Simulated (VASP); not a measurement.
Input of a VASP 6.6.1 run:

Contents of POSCAR:

```
CSe2
1.0
    2.9282262610     -2.6682894179      0.0000000000
    2.9282262610      2.6682894179      0.0000000000
    0.0000000000      0.0000000000      8.5332680886
Se C
4 2
Direct
    0.2349375448      0.7650624552      0.8672229315
    0.7650624552      0.2349375448      0.1327770685
    0.2650624552      0.7349375448      0.3672229315
    0.7349375448      0.2650624552      0.6327770685
    0.0000000000      0.0000000000      0.0000000000
    0.5000000000      0.5000000000      0.5000000000
```

Contents of INCAR.step1:

```
SYSTEM = CSe2
PREC     = Accurate       ! precision mode
ENCUT    = 520            ! plane-wave cutoff, eV
ISMEAR   = -1             ! smearing method
SIGMA    = 0.05           ! smearing width, eV
LREAL    = .FALSE.        ! projectors in reciprocal space
LASPH    = .TRUE.         ! aspherical terms in the spheres
NELM     = 60             ! most SCF steps
NBANDS   = 25             ! bands
GGA      = PE             ! functional
ALGO     = Normal         ! electronic algorithm
EDIFF    = 1E-4           ! SCF threshold, eV
LWAVE    = .TRUE.         ! write WAVECAR
LCHARG   = .FALSE.        ! write CHGCAR
```

Contents of INCAR.step2:

```
SYSTEM = CSe2
PREC     = Accurate       ! precision mode
ENCUT    = 520            ! plane-wave cutoff, eV
EDIFF    = 1E-7           ! SCF threshold, eV
ISMEAR   = -1             ! smearing method
SIGMA    = 0.05           ! smearing width, eV
LREAL    = .FALSE.        ! projectors in reciprocal space
LASPH    = .TRUE.         ! aspherical terms in the spheres
NELM     = 60             ! most SCF steps
ALGO     = Normal         ! electronic algorithm
ISIF     = 2              ! what is computed and relaxed
LWAVE    = .FALSE.        ! write WAVECAR
LCHARG   = .FALSE.        ! write CHGCAR
METAGGA  = R2SCAN         ! meta-GGA
LMIXTAU  = .TRUE.       
NBANDS   = 25             ! bands
ISTART   = 1
```

Contents of KPOINTS:

```
regular mesh
0
G
  6 6 3
  0 0 0
```

Potentials or basis: VASP PAW PBE potentials, release 64 (Se, C).

Command:

```console
$ cat potpaw_PBE.64/Se/POTCAR potpaw_PBE.64/C/POTCAR > POTCAR
$ cp INCAR.step1 INCAR
$ mpirun -np 1 vasp_std > vasp.out
$ cp INCAR.step2 INCAR
$ mpirun -np 1 vasp_std > vasp.out
```

Question: Estimate the band gap on the k mesh.

Answer: 1.21 eV (least direct gap 1.50 eV).

Question: Predict the largest force.

Answer: 0.123 eV/Å.

Question: What does it give for the pressure?

Answer: 5.3 GPa.

Stress tensor (GPa, compression positive):
```
4.99 0.00 0.00
0.00 5.55 0.00
0.00 0.00 5.46
```

Caveat: the cell stands under pressure; the PAW data sets were made with another functional, which shifts forces and pressure a little. A k mesh can miss the band edges.

Run time: the r2SCAN single point behind this (6 atoms in its input) took 3 min (wall time) on one MPI rank of Intel Xeon 6975P-C (Granite Rapids). The host was shared, so the time is rough.
